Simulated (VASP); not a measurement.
# ScAl7N8 (Cm) in VASP: notebook, part 2 of 2

VASP 6.6.1. The steps go on from the part before.

## (4) Relaxation of cell and atoms, PBEsol

INCAR reads:

```
SYSTEM = ScAl7N8
  PREC = Accurate
  ENCUT = 600
  EDIFF = 1E-7
  ISMEAR = 0
  SIGMA = 0.1
  LREAL = Auto
  LASPH = .TRUE.
  NELM = 100
  ALGO = Normal
  ISIF = 3
  LWAVE = .FALSE.
  LCHARG = .FALSE.
  GGA = PS
  IBRION = 2
  NSW = 100
  EDIFFG = -0.05
```

KPOINTS reads:

```
Automatic mesh
0
G
  4 4 4
  0 0 0
```

POSCAR reads:

```
ScAl7N8
1.0
    3.1667500000      0.0000000000      5.0217500000
    3.1667500000      0.0000000000     -5.0217500000
   -3.1667500000      5.4849718949      0.0000000000
Sc Al N
1 7 8
Direct
    0.1666666700      0.1666666700      0.3333333300
    0.1666666700      0.1666666700      0.8333333300
    0.6666666700      0.6666666700      0.3333333300
    0.6666666700      0.6666666700      0.8333333300
    0.0833333300      0.5833333300      0.1666666700
    0.5833333300      0.0833333300      0.1666666700
    0.0833333300      0.5833333300      0.6666666700
    0.5833333300      0.0833333300      0.6666666700
    0.3576666700      0.9756666700      0.3333333300
    0.8576666700      0.4756666700      0.3333333300
    0.3576666700      0.9756666700      0.8333333300
    0.8576666700      0.4756666700      0.8333333300
    0.2743333300      0.3923333300      0.1666666700
    0.2743333300      0.3923333300      0.6666666700
    0.7743333300      0.8923333300      0.1666666700
    0.7743333300      0.8923333300      0.6666666700
```

Launch:

```
$ cat potpaw_PBE.64/Sc_sv/POTCAR potpaw_PBE.64/Al/POTCAR potpaw_PBE.64/N/POTCAR > POTCAR
$ mpirun -np 1 vasp_std > vasp.out
```

Run time: 30 min. Hardware: 1 thread of Intel Xeon 6975P-C (Granite Rapids), shared host; peak memory 0.46 GiB.

It converged, with:

- Free energy: -127.5988 eV
- Relaxed volume: 10.89 Å³/atom
- Relaxed cell: a = 5.928 Å, b = 5.928 Å, c = 6.337 Å, α = 105.38°, β = 105.54°, γ = 115.46°
- Space group after relaxing (to 0.1 Å): Cm (No. 8)
- Energy gained by relaxing: 45.8 meV/atom
- Ionic steps: 10
- Pressure after relaxing: 0.1 GPa
- Largest force after relaxing: 0.028 eV/Å
- Band gap on the k mesh: 3.95 eV

Forces in eV/Å, atoms in the order of the input:
```
Sc   0.000  0.010 -0.022
Al   0.003  0.010  0.001
Al   0.000 -0.008  0.013
Al  -0.003  0.010  0.001
Al   0.005 -0.007  0.001
Al  -0.005 -0.007  0.001
Al   0.000  0.015 -0.017
Al   0.000 -0.010 -0.018
N    0.000 -0.007 -0.009
N    0.000 -0.011 -0.005
N    0.001  0.001 -0.001
N   -0.001  0.001 -0.001
N   -0.001  0.000  0.006
N    0.000  0.011  0.026
N    0.001  0.000  0.006
N    0.000 -0.005  0.018
```

Stress tensor (GPa, compression positive):
```
 0.01  0.00  0.00
 0.00 -0.03  0.04
 0.00  0.04  0.19
```

Step by step:
| step | energy change (eV) | largest force (eV/Å) | pressure (GPa) | volume (Å³) |
| --- | --- | --- | --- | --- |
| 1 | 0.0000 | 3.3379 | 1.49 | 174.45 |
| 2 | -0.5372 | 1.3411 | -2.88 | 177.02 |
| 3 | -0.6852 | 0.4392 | -1.91 | 176.16 |
| 4 | -0.7153 | 0.1779 | 1.34 | 173.15 |
| 5 | -0.7172 | 0.1812 | 0.69 | 173.73 |
| 6 | -0.7261 | 0.1153 | 0.05 | 174.26 |
| 7 | -0.7269 | 0.1236 | -0.20 | 174.48 |
| 8 | -0.7308 | 0.0825 | -0.09 | 174.36 |
| 9 | -0.7315 | 0.0980 | -0.01 | 174.29 |
| 10 | -0.7329 | 0.0280 | 0.06 | 174.20 |

Final structure:
```cif
data_structure
_symmetry_space_group_name_H-M 'P 1'
_symmetry_Int_Tables_number 1
_cell_length_a 5.9280
_cell_length_b 5.9280
_cell_length_c 6.3373
_cell_angle_alpha 105.383
_cell_angle_beta 105.544
_cell_angle_gamma 115.463
_cell_volume 174.20
loop_
_atom_site_label
_atom_site_type_symbol
_atom_site_fract_x
_atom_site_fract_y
_atom_site_fract_z
_atom_site_occupancy
Sc1 Sc 0.16390 0.17157 0.33548 1
Al1 Al 0.16916 0.17036 0.83379 1
Al2 Al 0.66493 0.66591 0.33083 1
Al3 Al 0.66343 0.66463 0.83379 1
Al4 Al 0.08402 0.58328 0.16335 1
Al5 Al 0.58008 0.07933 0.16335 1
Al6 Al 0.08165 0.58936 0.67100 1
Al7 Al 0.58768 0.08100 0.66868 1
N1 N 0.36987 0.96596 0.33583 1
N2 N 0.86076 0.47196 0.33271 1
N3 N 0.35861 0.97853 0.83259 1
N4 N 0.85406 0.47398 0.83259 1
N5 N 0.28049 0.40273 0.15571 1
N6 N 0.27786 0.40908 0.68694 1
N7 N 0.75298 0.87522 0.15571 1
N8 N 0.77852 0.88911 0.66762 1
```

Levels at points of the mesh, in eV from the valence-band top:
| k point | band 34 | band 35 | band 36 | band 37 | band 38 | band 39 |
| --- | --- | --- | --- | --- | --- | --- |
| (0.00, 0.00, 0.00) | -0.31 | -0.27 | 0.00 | 3.95 | 4.60 | 4.74 |
| (0.50, 0.00, 0.00) | -0.56 | -0.30 | -0.09 | 4.85 | 4.98 | 5.24 |
| (0.00, 0.50, 0.00) | -0.55 | -0.19 | -0.03 | 4.84 | 4.90 | 5.21 |
| (0.50, 0.50, 0.00) | -0.61 | -0.29 | -0.19 | 4.67 | 4.69 | 4.84 |
| (0.00, 0.00, 0.50) | -0.30 | -0.18 | -0.11 | 5.05 | 5.13 | 5.16 |
| (0.50, 0.50, 0.50) | -0.55 | -0.31 | -0.12 | 4.72 | 4.84 | 5.03 |

Caveat: the PAW data sets were made with another functional, which shifts forces and pressure a little; the relaxation stopped at a loose force limit of 0.05 eV/Å, so its end isn't a converged minimum. A k mesh can miss the band edges.

## (5) Single point, PBEsol (atoms moved along the polar distortion)

INCAR reads:

```
PREC     = Accurate       # precision mode
ENCUT    = 520            # plane-wave cutoff, eV
EDIFF    = 1E-6           # SCF threshold, eV
ISMEAR   = 0              # smearing method
SIGMA    = 0.01           # smearing width, eV
LREAL    = Auto         
LASPH    = T              # aspherical terms in the spheres
NELM     = 100            # most SCF steps
ALGO     = Normal         # electronic algorithm
ISIF     = 2              # what is computed and relaxed
LWAVE    = F              # write WAVECAR
LCHARG   = F              # write CHGCAR
GGA      = PS             # functional
NBANDS   = 50             # bands
```

KPOINTS reads:

```
Automatic mesh
0
Gamma
  8 8 8
```

POSCAR reads:

```
ScAl7N8
1.0
    3.1653422355     -0.0036692232      5.0137448911
    3.1653422355      0.0036692232     -5.0137448911
   -3.1653422355      5.4897603854     -0.0040086529
Sc Al N
1 7 8
Direct
    0.1556638927      0.1793505002      0.3350143899
    0.1596125158      0.1781115659      0.8337991460
    0.6567885040      0.6747032356      0.3314917365
    0.6556875831      0.6741866332      0.8337991460
    0.0750942936      0.5922159908      0.1642550416
    0.5720390478      0.0891607450      0.1642550416
    0.0733689281      0.5964306729      0.6697996041
    0.5772628532      0.0904778738      0.6677407299
    0.3745444127      0.9603194935      0.3348639032
    0.8687769427      0.4639844844      0.3327614241
    0.3671803344      0.9687823584      0.8327533836
    0.8639710282      0.4655730522      0.8327533836
    0.2875865871      0.3907517318      0.1592300577
    0.2858566626      0.3951608064      0.6810174721
    0.7684783229      0.8716434677      0.1592300577
    0.7860880913      0.8811473882      0.6672354825
```

Launch:

```
$ cat potpaw_PBE.64/Sc_sv/POTCAR potpaw_PBE.64/Al/POTCAR potpaw_PBE.64/N/POTCAR > POTCAR
$ mpirun -np 1 vasp_std > vasp.out
```

Wall time 45 min (1 thread of Oxide Virtual Turin-like, shared host); peak memory 0.82 GiB.

Results (log left out):

```yaml
Free_energy: -126.5324 eV
Pressure: 1.9 GPa
Largest_force: 1.815 eV/Å
Band_gap_on_the_k_mesh: 3.36 eV
```

Forces on the atoms (eV/Å):
```
Sc   0.000  0.003  1.205
Al  -0.007  0.004  1.171
Al   0.000  0.009  0.877
Al   0.007  0.004  1.171
Al  -0.011 -0.003  1.232
Al   0.011 -0.003  1.232
Al   0.000 -0.002  1.200
Al   0.000  0.007  1.188
N    0.000 -0.006 -0.792
N    0.000  0.021 -0.841
N   -0.019  0.000 -1.190
N    0.019  0.000 -1.190
N    0.962 -0.543 -1.365
N    0.000  1.079 -1.460
N   -0.962 -0.543 -1.365
N    0.000 -0.029 -1.073
```

Stress tensor (GPa, compression positive):
```
 7.82  0.00  0.00
 0.00  7.71  0.06
 0.00  0.06 -9.93
```

Levels at points of the mesh, in eV from the valence-band top:
```csv
k point,band 32,band 33,band 34,band 35,band 36,band 37,band 38,band 39,band 40,band 41
"(0.00, 0.00, 0.00)",-1.10,-1.09,-0.86,-0.82,0.00,3.36,4.17,4.48,4.58,4.62
"(0.50, 0.00, 0.00)",-1.09,-1.03,-0.89,-0.70,-0.55,4.45,4.61,4.86,5.41,5.48
"(0.00, 0.50, 0.00)",-1.11,-0.99,-0.88,-0.57,-0.53,4.33,4.60,4.94,5.30,5.44
"(0.50, 0.50, 0.00)",-1.39,-1.34,-1.28,-0.93,-0.70,4.33,4.52,4.56,4.76,4.78
"(0.00, 0.00, 0.50)",-1.16,-0.90,-0.59,-0.45,-0.37,4.68,4.73,4.90,5.07,5.36
"(0.50, 0.50, 0.50)",-1.76,-1.62,-1.18,-0.87,-0.64,4.24,4.48,4.84,5.59,5.60
```

Caveat: the cell differs from its parent crystal (atoms moved along the polar distortion); the stress differs along the axes, from -10 to 8 GPa; the PAW data sets were made with another functional, which shifts forces and pressure a little. A k mesh can miss the band edges.

## (6) The runs side by side

```csv
task,cell,k mesh,cutoff (eV),smearing,gap on the mesh (eV),pressure (GPa),largest force (eV/Å)
single point,"a = 5.937, b = 5.937, c = 6.334 Å, angles 105.5, 105.5, 115.5°, 16 atoms, atomic positions A",4 × 4 × 4,520,gaussian 0.1 eV,3.99,1.6,3.34
single point,"a = 5.929, b = 5.929, c = 6.338 Å, angles 105.4, 105.5, 115.5°, 16 atoms, atomic positions B",4 × 4 × 4,520,gaussian 0.1 eV,3.94,0.1,0.05
relaxation of cell and atoms,"relaxed from a = 5.937, b = 5.937, c = 6.334 Å, angles 105.5, 105.5, 115.5°, 16 atoms, atomic positions A",4 × 4 × 4,600,gaussian 0.1 eV,3.95,0.1,0.03
single point,"a = 5.929, b = 5.929, c = 6.337 Å, angles 105.4, 105.5, 115.5°, 16 atoms, atomic positions C",8 × 8 × 8,520,gaussian 0.01 eV,3.36,1.9,1.81
```

Alike in all rows: level PBEsol; potentials or basis VASP PAW PBE potentials, release 64 (Sc_sv, Al, N); no spin polarisation.

Caveats: the PAW data sets were made with another functional, which shifts forces and pressure a little; the relaxation stopped at a loose force limit of 0.05 eV/Å, so its end isn't a converged minimum (at least some runs); the stress differs along the axes, from -10 to 8 GPa (at least some runs).

Total energies depend on the potentials used, so only differences within one code and one set of settings carry meaning.
